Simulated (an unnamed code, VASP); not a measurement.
# SiC in VASP and in the unnamed code

```
Si C
1.0
     2.17400   -2.17400    0.00000
     2.17400    0.00000   -2.17400
    10.50781    7.79009    7.79009
Si C
6 6
Direct
  0.64064 0.64064 0.06247
  0.62672 0.62672 0.89580
  0.23785 0.23785 0.22913
  0.43229 0.43229 0.56247
  0.83507 0.83507 0.39580
  0.02950 0.02950 0.72913
  0.48437 0.48437 0.43747
  0.88716 0.88716 0.27080
  0.08159 0.08159 0.60413
  0.27602 0.27602 0.93747
  0.67881 0.67881 0.77080
  0.28994 0.28994 0.10413
```

Alike in both runs: task single point; functional r2SCAN; k mesh 10 × 10 × 2; occupations gaussian, width 0.05 eV; no spin polarisation.

```csv
,VASP,unnamed code
version,VASP 6.6.1,unnamed code
potentials or method,"VASP PAW PBE potentials, release 64 (Si, C)","scalar-relativistic, plane waves, PAW"
plane-wave cutoff (eV),520,500
valence electrons in the cell,48,48
```

```csv
,VASP,unnamed code,unnamed code less VASP
gap on the k mesh at the Fermi level (eV),0.81,0.81,+0.001
least direct gap on the mesh (eV),1.44,1.44,+0.004
pressure (GPa),1.0,1.2,+0.16
"traceless stress, the component that is largest in VASP (GPa)",8.22,8.20,-0.012
rms of the force components (eV/Å),0.405,0.405,+0.0002
```

VASP's potentials were made for PBE, not for r2SCAN. Atom by atom the forces differ by 0.006 eV/Å (rms over components).

Time and hardware:

|  | VASP | unnamed code |
| --- | --- | --- |
| wall time | not given | 50 s |
| run on | 1 core | 2 threads |
| processor | Intel Xeon Platinum 8488C (Sapphire Rapids) | Intel Xeon at 2.5 GHz (Skylake/Cascade Lake) |
| launch command | `mpirun -np 1 vasp_std > vasp.out` | `dft run input.yaml --threads 2 --pin off --max-ram 5120MiB --backend cpu --events-out ev --progress --plain --runs-dir out` |

Each time is that of a single run on a shared host, so it is rough. A run may also have computed things that aren't shown. The unnamed code was a development build. These times show the scale of the cost.
